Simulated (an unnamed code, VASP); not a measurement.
**Bi in VASP and in the unnamed code**

POSCAR

```
Bi
1.0
    3.2809913467      0.0000000000      0.0000000000
    0.0000000000      3.2640382254      0.0000000000
   -0.0815136175      0.0000000000      6.5286865229
Bi
2
Direct
    0.5442472500      0.0000000000      0.7495778900
    0.4557527500      0.0000000000      0.2504221100
```

The input INCAR.step1:

```
PREC = Accurate ; ENCUT = 520
EDIFF = 1E-5 ; ISMEAR = -1
SIGMA = 0.05 ; LREAL = F
LASPH = T ; NELM = 80
ALGO = Normal ; ISIF = 2
LWAVE = T ; GGA = PE
NBANDS = 22
```

INCAR.step2

```
PREC = Accurate ; ENCUT = 520
EDIFF = 1E-6 ; ISMEAR = -1
SIGMA = 0.05 ; LREAL = F
LASPH = T ; NELM = 80
ALGO = Normal ; ISIF = 2
LWAVE = F ; LCHARG = T
GGA = PE ; LHFCALC = T
AEXX = 0.25 ; PRECFOCK = Normal
LELF = T ; LVHAR = T
ISTART = 1 ; NBANDS = 22
```

File KPOINTS:

```
regular mesh
0
Gamma
  4 4 2
```

Contents of input.yaml:

```yaml
crystal:
  lattice:
    - [3.2809913467, 0.0, 0.0]
    - [0.0, 3.2640382254, 0.0]
    - [-0.0815136175, 0.0, 6.5286865229]
  atoms:
    - { symbol: Bi, position: [0.54424725, 0.0, 0.74957789] }
    - { symbol: Bi, position: [0.45575275, 0.0, 0.25042211] }
hamiltonian:
  xc: pbe0
  pseudopotentials: { kind: paw }
kpoints:
  mp_grid: { grid: [4, 4, 2] }
scf:
  occupations: { method: fermi_dirac, width: 0.05 }
output:
  forces: true
  stress: true
  eigenvalues: true
```

Alike in both runs: task single point; functional PBE0; k mesh 4 × 4 × 2; occupations fermi-dirac, width 0.05 eV; no spin polarisation.

```csv
,VASP,unnamed code
version,VASP 6.6.1,unnamed code
potentials or method,"VASP PAW PBE potentials, release 64 (Bi_d)",unnamed-code PAW
plane-wave cutoff (eV),520,420
valence electrons in the cell,30,30
```

```tsv
	VASP	unnamed code	unnamed code less VASP
gap on the k mesh at the Fermi level (eV)	none	none	-
pressure (GPa)	-0.9	-0.8	+0.16
traceless stress, the component that is largest in VASP (GPa)	2.52	2.54	+0.019
rms of the force components (eV/Å)	0.173	0.174	+0.0009
```

Atom by atom the forces differ by 0.002 eV/Å (rms over components). A gap of «none» marks a metal or a gap that the smearing closes.

The k mesh is coarse, so the values compare programs but aren't converged. Neither program's run includes spin-orbit coupling.

Time and hardware:

- unnamed code: 100 s of wall time on 2 threads of an Intel Xeon at 2.5 GHz (Skylake/Cascade Lake), started by `dft run input.yaml --threads 2 --pin off --max-ram 5632MiB --backend cpu --events-out ev --progress --plain --runs-dir out`.

Each run was timed once on a shared host, so it is rough. A time includes anything else that the run computed. The unnamed code was a development build.
